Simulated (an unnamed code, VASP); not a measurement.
**C in VASP and in the unnamed code**

File INCAR:

```
SYSTEM = C
PREC     = Accurate       ! precision mode
ENCUT    = 800            ! plane-wave cutoff, eV
EDIFF    = 1E-6           ! SCF threshold, eV
ISMEAR   = 0              ! smearing method
SIGMA    = 0.1            ! smearing width, eV
LREAL    = .False.        ! projectors in reciprocal space
LASPH    = .True.         ! aspherical terms in the spheres
NELM     = 120            ! most SCF steps
ALGO     = Normal         ! electronic algorithm
ISIF     = 2              ! what is computed and relaxed
LWAVE    = .False.        ! write WAVECAR
LCHARG   = .False.        ! write CHGCAR
GGA      = CA             ! functional
NBANDS   = 41             ! bands
GGA_COMPAT= .False.      
KPAR     = 8
```

The input KPOINTS:

```
Automatic mesh
0
Gamma
  12 12 12
  0 0 0
```

File POSCAR:

```
C
1.0
    1.2610500000      0.7280675570     14.4150000000
   -1.2610500000      0.7280675570     14.4150000000
    0.0000000000     -1.4561351139     14.4150000000
C
14
Direct
    0.0178600000      0.0178600000      0.0178600000
    0.9821400000      0.9821400000      0.9821400000
    0.1726200000      0.1726200000      0.1726200000
    0.8273800000      0.8273800000      0.8273800000
    0.2083300000      0.2083300000      0.2083300000
    0.7916700000      0.7916700000      0.7916700000
    0.2678600000      0.2678600000      0.2678600000
    0.7321400000      0.7321400000      0.7321400000
    0.3035700000      0.3035700000      0.3035700000
    0.6964300000      0.6964300000      0.6964300000
    0.4107100000      0.4107100000      0.4107100000
    0.5892900000      0.5892900000      0.5892900000
    0.4464300000      0.4464300000      0.4464300000
    0.5535700000      0.5535700000      0.5535700000
```

Input for the unnamed code:

```yaml
crystal:
  lattice:
    - [1.26105, 0.728067557, 14.415]
    - [-1.26105, 0.728067557, 14.415]
    - [0.0, -1.4561351139, 14.415]
  atoms:
    - { symbol: C, position: [0.01786, 0.01786, 0.01786] }
    - { symbol: C, position: [0.98214, 0.98214, 0.98214] }
    - { symbol: C, position: [0.17262, 0.17262, 0.17262] }
    - { symbol: C, position: [0.82738, 0.82738, 0.82738] }
    - { symbol: C, position: [0.20833, 0.20833, 0.20833] }
    - { symbol: C, position: [0.79167, 0.79167, 0.79167] }
    - { symbol: C, position: [0.26786, 0.26786, 0.26786] }
    - { symbol: C, position: [0.73214, 0.73214, 0.73214] }
    - { symbol: C, position: [0.30357, 0.30357, 0.30357] }
    - { symbol: C, position: [0.69643, 0.69643, 0.69643] }
    - { symbol: C, position: [0.41071, 0.41071, 0.41071] }
    - { symbol: C, position: [0.58929, 0.58929, 0.58929] }
    - { symbol: C, position: [0.44643, 0.44643, 0.44643] }
    - { symbol: C, position: [0.55357, 0.55357, 0.55357] }
basis:
  ecutwfc: 420
kpoints:
  mp_grid: { grid: [12, 12, 12] }
hamiltonian:
  xc: lda
scf:
  occupations: { method: gaussian, width: 0.1 }
output:
  forces: true
  stress: true
  eigenvalues: true
```

Alike in both runs: task single point; functional LDA; k mesh 12 × 12 × 12; occupations gaussian, width 0.1 eV; no spin polarisation.

|  | VASP | unnamed code |
| --- | --- | --- |
| version | VASP 6.6.1 | unnamed code |
| potentials or method | VASP PAW LDA potentials, release 64 (C) | scalar-relativistic, plane waves, PAW |
| plane-wave cutoff (eV) | 800 | 420 |
| valence electrons in the cell | 56 | 56 |

```csv
,VASP,unnamed code,unnamed code less VASP
gap on the k mesh at the Fermi level (eV),4.34,4.34,+0.003
least direct gap on the mesh (eV),5.29,5.29,-0.002
pressure (GPa),-12.0,-12.8,-0.80
"traceless stress, the component that is largest in VASP (GPa)",4.74,4.73,-0.003
rms of the force components (eV/Å),0.140,0.140,-0.0002
```

LDA's correlation is that of Perdew and Zunger in VASP and of Perdew and Wang (1992) in the unnamed code. Atom by atom the forces differ by 0.001 eV/Å (rms over components).

Time and hardware:

- unnamed code: 4.1 s of wall time on 4 threads of an Intel Xeon 6975P-C (Granite Rapids), started by `dft run input.yaml --threads 4 --pin off --max-ram 10240MiB --backend cpu --events-out ev --progress --plain --runs-dir out`.

Each run was timed once on a shared host, so it is rough. A run may also have computed things that aren't shown. The unnamed code was a development build.
